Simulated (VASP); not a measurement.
EuS: relaxation of cell and atoms with r2SCAN+U

The system is EuS.

```
CELL_PARAMETERS angstrom
0.00000 2.97850 2.97850
2.97850 0.00000 2.97850
2.97850 2.97850 0.00000
ATOMIC_POSITIONS crystal
Eu 0.00000 0.00000 0.00000
S 0.50000 0.50000 0.50000
```

```json
{"Program": "VASP 6.6.1", "Task": "relaxation of cell and atoms", "Functional": "r2SCAN", "Potentials or basis": "VASP PAW PBE potentials, release 64 (Eu, S)", "Cutoff": "800 eV", "k mesh": "7 × 7 × 7", "Occupations": "methfessel-paxton, width 0.1 eV", "Spin": "collinear spin, ferromagnetic start", "Starting moments": "[9.1, 0.0] μB", "Hubbard terms": "Eu f U = 3.0 eV", "Target pressure": "5 GPa", "Dipole correction": "no", "Further INCAR settings": "ALGO = Normal; EDIFF = 1e-07; IBRION = 2; EDIFFG = -0.01; NSW = 80; ISIF = 3"}
```

```
Relaxed volume                                             : 24.10 Å³/atom
Relaxed cell                                               : a = 4.085 Å, b = 4.085 Å, c = 4.085 Å, α = 60.00°, β = 60.00°, γ = 60.00°
Space group after relaxing (to 0.1 Å)                      : Fm-3m (No. 225)
Energy change on relaxing (the run minimises the enthalpy) : +29.3 meV/atom
Ionic steps                                                : 3
Pressure after relaxing                                    : 5.0 GPa
Band gap on the k mesh                                     : zero (filled and empty bands overlap)
Net moment                                                 : -7.00 μB per cell
Site moments                                               : Eu -6.58; S +0.09 μB
Valence electrons inside the program's atomic spheres      : Eu 14.92; S 3.82
```

The path:
```tsv
step	energy change (eV)	largest force (eV/Å)	pressure (GPa)	volume (Å³)
1	0.0000	0.0000	-0.46	52.85
2	0.1390	0.0000	8.43	46.26
3	0.0585	0.0000	5.01	48.21
```

Final structure:
```cif
data_structure
_symmetry_space_group_name_H-M 'P 1'
_symmetry_Int_Tables_number 1
_cell_length_a 4.0852
_cell_length_b 4.0852
_cell_length_c 4.0852
_cell_angle_alpha 60.000
_cell_angle_beta 60.000
_cell_angle_gamma 60.000
_cell_volume 48.21
loop_
_atom_site_label
_atom_site_type_symbol
_atom_site_fract_x
_atom_site_fract_y
_atom_site_fract_z
_atom_site_occupancy
Eu1 Eu 0.00000 0.00000 0.00000 1
S1 S 0.50000 0.50000 0.50000 1
```

Levels at points of the mesh, in eV from the Fermi level:
Spin up:
| k point | band 5 | band 6 | band 7 | band 8 | band 9 | band 10 | band 11 | band 12 |
| --- | --- | --- | --- | --- | --- | --- | --- | --- |
| (0.00, 0.00, 0.00) | -13.95 | -2.38 | -2.38 | -2.38 | 2.55 | 2.55 | 2.55 | 3.02 |
Spin down:
```tsv
k point	band 13	band 14	band 15	band 16	band 17	band 18
(0.00, 0.00, 0.00)	0.14	0.14	0.14	1.73	1.73	1.73
```

Eigenvalues of the final occupation matrices:
| site | spin | trace | eigenvalues |
| --- | --- | --- | --- |
| site 1 f | 1 | 0.01 | 0.00 0.00 0.00 0.00 0.00 0.00 0.00 |
| site 1 f | 2 | 6.75 | 0.96 0.96 0.96 0.97 0.97 0.97 0.97 |

Wall time 28 min on 1 thread of Oxide Virtual Turin-like Processor (shared host), peak memory 0.35 GiB.

Caveat: the cell is relaxed towards a set pressure, so the run minimises the enthalpy, not the energy; the PAW data sets were made with another functional, which shifts forces and pressure a little; spin-orbit coupling is left out, which moves the levels of the heavy elements; a cell with one magnetic atom can't hold antiferromagnetic order, which such compounds often take. The state reached can hang on the start; a lower one may exist.
